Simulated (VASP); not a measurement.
# AlN in VASP: a series of runs, part 2 of 2

VASP 6.6.1.

## (4) Relaxation of cell and atoms, PBE+D3(BJ)

File INCAR:

```
SYSTEM = AlN
  ALGO = Normal
  EDIFF = 1E-7
  EDIFFG = -0.015
  ENCUT = 600
  GGA = PE
  IBRION = 2
  ISIF = 3
  ISMEAR = 0
  IVDW = 12
  LASPH = .True.
  LCHARG = .False.
  LREAL = .False.
  LWAVE = .False.
  NELM = 60
  NSW = 80
  PREC = Accurate
  SIGMA = 0.02
```

File KPOINTS:

```
k-points
0
Gamma
  6 6 6
  0 0 0
```

File POSCAR:

```
AlN
1.0
   -3.0915575766     -1.7849115991      2.5241694073
    3.0915575766     -1.7849115991      2.5241694073
    0.0000000000      3.5698231981      2.5241694073
Al N
4 4
Direct
    1.0412262265      1.0412262265      1.0412262265
    0.5412262265      0.5412262265      1.0412262265
    0.5412262265      1.0412262265      0.5412262265
    1.0412262265      0.5412262265      0.5412262265
    0.2912067735      0.2912067735      0.2912067735
    0.7912067735      0.7912067735      0.2912067735
    0.7912067735      0.2912067735      0.7912067735
    0.2912067735      0.7912067735      0.7912067735
```

Potentials or basis: VASP PAW PBE potentials, release 64 (Al, N).

Run with:

```console
$ cat potpaw_PBE.64/Al/POTCAR potpaw_PBE.64/N/POTCAR > POTCAR
$ mpirun -np 1 vasp_std > vasp.out
```

OUTCAR:

```text
SYSTEM = AlN
   EDIFF = 1E-7
   EDIFFG = -0.015
   ENCUT = 600
   GGA = PE
   IBRION = 2
   ISIF = 3
   ISMEAR = 0
   IVDW = 12
   LASPH = .True.
   LREAL = .False.
   NELM = 60
   NSW = 80
   PREC = Accurate
 IVDW          = 12

 ion  position               nearest neighbor table
   1  0.041  0.041  0.041-   5 1.89   7 1.89   8 1.89   6 1.89   3 3.09   4 3.09   4 3.09   3 3.09
                             2 3.09   2 3.09   2 3.09   2 3.09   3 3.09   3 3.09   4 3.09   4 3.09
   2  0.541  0.541  0.041-   6 1.89   7 1.89   8 1.89   5 1.89   3 3.09   4 3.09   3 3.09   4 3.09
                             1 3.09   1 3.09   1 3.09   1 3.09   3 3.09   4 3.09   3 3.09   4 3.09
   3  0.541  0.041  0.541-   7 1.89   6 1.89   5 1.89   8 1.89   1 3.09   2 3.09   2 3.09   1 3.09
                             4 3.09   4 3.09   4 3.09   4 3.09   1 3.09   2 3.09   1 3.09   2 3.09
   4  0.041  0.541  0.541-   8 1.89   6 1.89   5 1.89   7 1.89   1 3.09   2 3.09   1 3.09   2 3.09
                             3 3.09   3 3.09   3 3.09   3 3.09   2 3.09   1 3.09   1 3.09   2 3.09
   5  0.291  0.291  0.291-   1 1.89   3 1.89   4 1.89   2 1.89
   6  0.791  0.791  0.291-   2 1.89   3 1.89   4 1.89   1 1.89
   7  0.791  0.291  0.791-   3 1.89   2 1.89   1 1.89   4 1.89
   8  0.291  0.791  0.791-   4 1.89   2 1.89   1 1.89   3 1.89
[... 7 lines left out ...]
 A1 = (  -3.0915575766,  -1.7849115991,   2.5241694073)
 A2 = (   3.0915575766,  -1.7849115991,   2.5241694073)
[... 295 lines left out ...]
  ext. energy  EPLUGINS =         0.00000000
  ---------------------------------------------------
  free energy    TOTEN  =       -59.37045272 eV

  energy without entropy =      -59.37045272  energy(sigma->0) =      -59.37045272

 E-fermi :   6.1000     XC(G=0): -10.9294

 val. band max:        5.9600163654   @ k =   0.0000   0.0000   0.0000
 cond. band min:       9.2778153103   @ k =   0.0000   0.0000   0.0000
 fundamental gap:      3.3177989450
 Fermi energy:         6.1000143891

 k-point     1 :       0.0000    0.0000    0.0000
  band No.  band energies     occupation
      1      -9.0155      2.00000
      2      -6.3360      2.00000
      3      -6.3360      2.00000
      4      -6.3360      2.00000
      5       1.0609      2.00000
      6       1.0609      2.00000
[... 565 lines left out ...]
     20      13.3000      0.00000
     21      15.2409      0.00000

 [... further k-points ...]

------------------------ aborting loop because EDIFF is reached ----------------------------------------

 Edisp (eV)   -2.15531

 E8    (eV) :    -0.8428
[... 31 lines left out ...]
  FREE ENERGIE OF THE ION-ELECTRON SYSTEM (eV)
  ---------------------------------------------------
  free  energy   TOTEN  =       -61.5257655812 eV

  energy  without entropy=      -61.5257655812  energy(sigma->0) =      -61.52576558

 reached required accuracy - stopping structural energy minimisation
```

OSZICAR:

```text
N       E                     dE             d eps       ncg     rms          rms(c)
DAV:   1     0.141825948843E+03    0.14183E+03   -0.16178E+04  1344   0.152E+03
DAV:   2    -0.575384154594E+02   -0.19936E+03   -0.19047E+03  1916   0.290E+02
DAV:   3    -0.687470647906E+02   -0.11209E+02   -0.11147E+02  1624   0.766E+01
[... 24 lines left out ...]
DAV:   3    -0.593704551755E+02    0.29786E-05   -0.30937E-05  1587   0.405E-02    0.818E-03
DAV:   4    -0.593704536027E+02    0.15728E-05   -0.17737E-06  1579   0.956E-03    0.420E-03
DAV:   5    -0.593704528404E+02    0.76237E-06   -0.36956E-07  1296   0.401E-03    0.167E-03
DAV:   6    -0.593704527216E+02    0.11877E-06   -0.22654E-08   897   0.122E-03    0.315E-04
DAV:   7    -0.593704527172E+02    0.44288E-08   -0.88848E-09   897   0.576E-04
   3 F= -.61525766E+02 E0= -.61525766E+02  d E =-.168071E-03
```

CONTCAR:

```text
AlN
   1.00000000000000
    -3.0896466551920381   -1.7838083281106709    2.5227484384574823
     3.0896466551920381   -1.7838083281106709    2.5227484384574823
     0.0000000000000000    3.5676166561214600    2.5227484384575223
  Al              N
     4     4
Direct
     0.0412176489625678    0.0412176489625678    0.0412176489625678
     0.5412176489625677    0.5412176489625677    0.0412176489625678
     0.5412176489625677    0.0412176489625678    0.5412176489625677
     0.0412176489625678    0.5412176489625677    0.5412176489625677
     0.2912153510374340    0.2912153510374340    0.2912153510374340
     0.7912153510374340    0.7912153510374340    0.2912153510374340
     0.7912153510374340    0.2912153510374340    0.7912153510374340
     0.2912153510374340    0.7912153510374340    0.7912153510374340

  0.00000000E+00  0.00000000E+00  0.00000000E+00
  0.00000000E+00  0.00000000E+00  0.00000000E+00
  0.00000000E+00  0.00000000E+00  0.00000000E+00
  0.00000000E+00  0.00000000E+00  0.00000000E+00
  0.00000000E+00  0.00000000E+00  0.00000000E+00
  0.00000000E+00  0.00000000E+00  0.00000000E+00
  0.00000000E+00  0.00000000E+00  0.00000000E+00
  0.00000000E+00  0.00000000E+00  0.00000000E+00
```

Wall time 62 s (1 thread of Intel Xeon 6975P-C (Granite Rapids), shared host); peak memory 0.23 GiB.

Results:

- Free energy: -61.5258 eV
- Relaxed volume: 10.43 Å³/atom
- Relaxed cell: a = 4.369 Å, b = 4.369 Å, c = 4.369 Å, α = 90.00°, β = 90.00°, γ = 90.00°
- Space group after relaxing (to 0.05 Å): F-43m (No. 216)
- Energy gained by relaxing: 0.0 meV/atom
- Ionic steps: 3
- Pressure after relaxing: 0.0 GPa
- Band gap on the k mesh: 3.32 eV
- Dispersion energy per atom: -0.269 eV

Step by step:
| step | energy change (eV) | largest force (eV/Å) | pressure (GPa) | volume (Å³) |
| --- | --- | --- | --- | --- |
| 1 | 0.0000 | 0.0025 | -0.35 | 83.57 |
| 2 | 0.0000 | 0.0021 | 0.31 | 83.30 |
| 3 | -0.0002 | 0.0000 | 0.01 | 83.42 |

Final structure:
```xyz
8
Lattice="-3.0896 -1.7838 2.5227 3.0896 -1.7838 2.5227 0.0000 3.5676 2.5227" Properties=species:S:1:pos:R:3 pbc="T T T"
Al    0.0000    0.0000    0.3119
Al    0.0000   -1.7838    2.8347
Al   -1.5448    0.8919    2.8347
Al    1.5448    0.8919    2.8347
N     0.0000    0.0000    2.2040
N     0.0000   -1.7838    4.7267
N    -1.5448    0.8919    4.7267
N     1.5448    0.8919    4.7267
```

Levels at points of the mesh, in eV from the valence-band top:
| k point | band 13 | band 14 | band 15 | band 16 | band 17 | band 18 | band 19 | band 20 |
| --- | --- | --- | --- | --- | --- | --- | --- | --- |
| (0.00, 0.00, 0.00) | -1.77 | 0.00 | 0.00 | 0.00 | 3.32 | 3.32 | 3.32 | 4.19 |
| (0.50, 0.00, 0.00) | -0.98 | -0.98 | -0.98 | -0.98 | 5.96 | 5.96 | 6.04 | 6.04 |
| (0.50, 0.50, 0.00) | -0.52 | -0.52 | -0.52 | -0.52 | 7.81 | 7.81 | 7.81 | 7.81 |
| (0.50, 0.50, 0.50) | -0.48 | -0.48 | -0.48 | -0.48 | 7.37 | 7.37 | 7.37 | 7.37 |

A k mesh can miss the band edges. A hybrid or GW would open this gap; PBE tends to underestimate it.

## (5) Single point, PBE+D3(BJ)

File INCAR:

```
SYSTEM = AlN
PREC     = Accurate       ! precision mode
ENCUT    = 520            ! plane-wave cutoff, eV
EDIFF    = 1E-7           ! SCF threshold, eV
ISMEAR   = 0              ! smearing method
SIGMA    = 0.1            ! smearing width, eV
LREAL    = .False.        ! projectors in reciprocal space
LASPH    = .True.         ! aspherical terms in the spheres
NELM     = 60             ! most SCF steps
ALGO     = Normal         ! electronic algorithm
ISIF     = 2              ! what is computed and relaxed
LWAVE    = .False.        ! write WAVECAR
LCHARG   = .True.         ! write CHGCAR
GGA      = PE             ! functional
IVDW     = 12             ! dispersion correction
LELF     = .True.         ! ELF
LVHAR    = .True.       
NBANDS   = 11             ! bands
```

File KPOINTS:

```
regular mesh
0
Gamma
  12 12 12
  0 0 0
```

File POSCAR:

```
AlN
1.0
    1.5458180723      0.8924784801      2.5236162037
   -1.5458180723      0.8924784801      2.5236162037
    0.0000000000     -1.7849569603      2.5236162037
Al N
1 1
Direct
    1.0412146116      1.0412146116      1.0412146116
    0.2912183884      0.2912183884      0.2912183884
```

Run with:

```console
$ cat potpaw_PBE.64/Al/POTCAR potpaw_PBE.64/N/POTCAR > POTCAR
$ mpirun -np 1 vasp_std > vasp.out
```

Wall time 42 s (1 thread of AMD EPYC 7R43 (Zen 3), shared host); peak memory 0.14 GiB.

It converged, with:

```yaml
Free_energy: -15.3799 eV
Pressure: -0.2 GPa
Band_gap_on_the_k_mesh: 3.32 eV, indirect (least direct gap 4.17 eV)
Dispersion_energy_per_atom: -0.269 eV
```

Forces on the atoms (eV/Å):
```
Al   0.000  0.000 -0.002
N    0.000  0.000  0.002
```

Levels at points of the mesh, in eV from the valence-band top:
| k point | band 1 | band 2 | band 3 | band 4 | band 5 | band 6 | band 7 | band 8 |
| --- | --- | --- | --- | --- | --- | --- | --- | --- |
| (0.00, 0.00, 0.00) | -14.97 | 0.00 | 0.00 | 0.00 | 4.17 | 12.53 | 12.53 | 12.54 |
| (0.50, 0.00, 0.00) | -12.93 | -5.84 | -0.48 | -0.48 | 7.36 | 9.85 | 11.13 | 11.13 |
| (0.50, 0.50, 0.00) | -12.29 | -4.89 | -1.77 | -1.77 | 3.32 | 8.60 | 13.92 | 15.70 |
| (0.50, 0.50, 0.50) | -12.93 | -5.84 | -0.48 | -0.48 | 7.35 | 9.85 | 11.13 | 11.13 |

A k mesh can miss the band edges.

## (6) Summary

```tsv
task	cell	k mesh	cutoff (eV)	smearing	gap on the mesh (eV)	pressure (GPa)
single point	a = 3.091 Å, angles 60.0°, 2 atoms	12 × 12 × 12	520	gaussian 0.1 eV	3.32	-0.2
single point	a = 4.372 Å, 8 atoms	6 × 6 × 6	520	gaussian 0.02 eV	3.32	-0.2
relaxation of cell and atoms	relaxed from a = 4.372 Å, 8 atoms	6 × 6 × 6	600	gaussian 0.02 eV	3.32	0.0
```

Alike in all rows: level PBE+D3(BJ); potentials or basis VASP PAW PBE potentials, release 64 (Al, N); no spin polarisation.

Absolute energies hang on the potentials; compare differences alone.
